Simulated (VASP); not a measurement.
## AgPt3: single point with LDA

AgPt3:

```
CELL_PARAMETERS angstrom
4.82403 0.00000 0.00000
0.00000 4.82403 0.00000
0.00000 0.00000 4.82403
ATOMIC_POSITIONS crystal
Ag 0.00000 0.00000 0.00000
Pt 0.50000 0.00000 0.00000
Pt 0.00000 0.00000 0.50000
Pt 0.00000 0.50000 0.00000
```

* Program: VASP 6.6.1
* Task: single point
* Functional: LDA
* Potentials or basis: VASP PAW LDA potentials, release 64 (Ag, Pt)
* Cutoff: 500 eV
* k mesh: 4 × 4 × 4
* Occupations: methfessel-paxton, width 0.1 eV
* Spin: no spin polarisation

| Item | Value |
| --- | --- |
| Pressure | 0.0 GPa |
| Band gap on the k mesh | zero (an odd number of electrons rules out a gap without spin polarisation) |

Levels at points of the mesh, in eV from the Fermi level:
```
           k point  band 17  band 18  band 19  band 20  band 21  band 22  band 23  band 24  band 25  band 26
(0.00, 0.00, 0.00)    -0.19    -0.19     0.16     0.81     0.81     2.38     2.38     2.38     5.01     5.01
(0.50, 0.00, 0.00)    -0.52    -0.47    -0.36    -0.36    -0.19     0.74     4.27     4.27     5.09     7.04
(0.50, 0.50, 0.00)    -0.64    -0.44    -0.44    -0.27    -0.25     0.67     0.67     2.99     6.60     7.45
(0.50, 0.50, 0.50)    -0.28    -0.28    -0.08    -0.08    -0.08     1.60     1.60     1.60     3.31     3.31
```

Wall time 29 s on 1 thread of AMD EPYC (Zen 3), on a shared host, peak memory 0.15 GiB.

Caveat: spin-orbit coupling is left out, which moves the levels of the heavy elements.
